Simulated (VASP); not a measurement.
Pt:

```
CELL_PARAMETERS angstrom
2.76067 0.00000 0.00000
-1.38033 2.39081 0.00000
0.00000 0.00000 4.79213
ATOMIC_POSITIONS crystal
Pt 0.66667 0.33333 0.75000
Pt 0.33333 0.66667 0.25000
```

This isn't the form of Pt at room conditions, which is fcc.

- Program: VASP 6.6.1
- Task: relaxation of cell and atoms
- Functional: r2SCAN
- Potentials or basis: VASP PAW PBE potentials, release 64 (Pt)
- Cutoff: 600 eV
- k mesh: 9 × 9 × 4
- Occupations: gaussian, width 0.1 eV
- Spin: no spin polarisation

At the start: pressure -5.8 GPa; volume 15.81 Å³/atom.

Question: Where does the relaxation end?

Answer: Over 6 steps the energy falls by 7.0 meV/atom and the volume is 15.45 Å³/atom (-2.3 %); space group P6_3/mmc (No. 194, to 0.1 Å) before and after.

The path:
```tsv
step	energy change (eV)	largest force (eV/Å)	pressure (GPa)	volume (Å³)
1	0.0000	0.0000	-5.79	31.63
2	0.0925	0.0000	19.60	29.08
3	-0.0139	0.0000	-0.07	30.92
4	-0.0139	0.0000	0.05	30.91
5	-0.0139	0.0000	0.18	30.90
6	-0.0140	0.0000	0.14	30.91
```

Final structure:
```cif
data_structure
_symmetry_space_group_name_H-M 'P 1'
_symmetry_Int_Tables_number 1
_cell_length_a 2.7342
_cell_length_b 2.7342
_cell_length_c 4.7743
_cell_angle_alpha 90.000
_cell_angle_beta 90.000
_cell_angle_gamma 120.000
_cell_volume 30.91
loop_
_atom_site_label
_atom_site_type_symbol
_atom_site_fract_x
_atom_site_fract_y
_atom_site_fract_z
_atom_site_occupancy
Pt1 Pt 0.66667 0.33333 0.75000 1
Pt2 Pt 0.33333 0.66667 0.25000 1
```

Caveat: the PAW data sets were made with another functional, which shifts forces and pressure a little.

The r2SCAN cell relaxation behind this (2 atoms in its input) needed 2 min (wall time) on one MPI rank of Intel Xeon 6975P-C (Granite Rapids). The command was `mpirun -np 1 vasp_std > vasp.out`. The host was shared, so the time is rough.
